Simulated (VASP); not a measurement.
Wanted: the native input for a VASP 6.6.1 run.

```
Task                   : single point
Functional             : PBE
Potentials or basis    : VASP PAW PBE potentials, release 64 (Ga_d, S)
Cutoff                 : 500 eV
k mesh                 : 6 × 6 × 4
Occupations            : gaussian, width 0.1 eV
Spin                   : no spin polarisation
Dipole correction      : no
Further INCAR settings : ALGO = Normal; EDIFF = 1e-06; NBANDS = 23
```

The structure of Ga2S lies in POSCAR:

```
Ga2S
1.0
    2.1572887648     -3.1444265141      0.0000000000
    2.1572887648      3.1444265141      0.0000000000
    0.0000000000      0.0000000000      4.6043535555
Ga S
2 1
Direct
    0.0000000000      0.5000000000      0.3528412100
    0.5000000000      0.0000000000      0.6471587900
    0.0000000000      0.0000000000      0.0000000000
```

The cell was generated, and may not be a known phase.

One way to write it, as run:

INCAR

```
PREC = Accurate
ENCUT = 500
EDIFF = 1E-6
ISMEAR = 0
SIGMA = 0.1
LREAL = False
LASPH = True
NELM = 120
ALGO = Normal
ISIF = 2
LWAVE = False
LCHARG = False
GGA = PE
NBANDS = 23
GGA_COMPAT = False
```

KPOINTS

```
regular mesh
0
Gamma
  6 6 4
```

Potentials or basis: VASP PAW PBE potentials, release 64 (Ga_d, S).

The run is started by

```bash
$ cat potpaw_PBE.64/Ga_d/POTCAR potpaw_PBE.64/S/POTCAR > POTCAR
$ mpirun -np 1 vasp_std > vasp.out
```

Results of the run:

- Pressure: 0.9 GPa
- Largest force: 0.059 eV/Å
- Band gap on the k mesh: zero (bands 16 and 17 overlap by 2.11 eV)

Run time: 44 s on 1 thread of Intel Xeon 8481C, with other jobs on the host, peak memory 0.2 GiB.
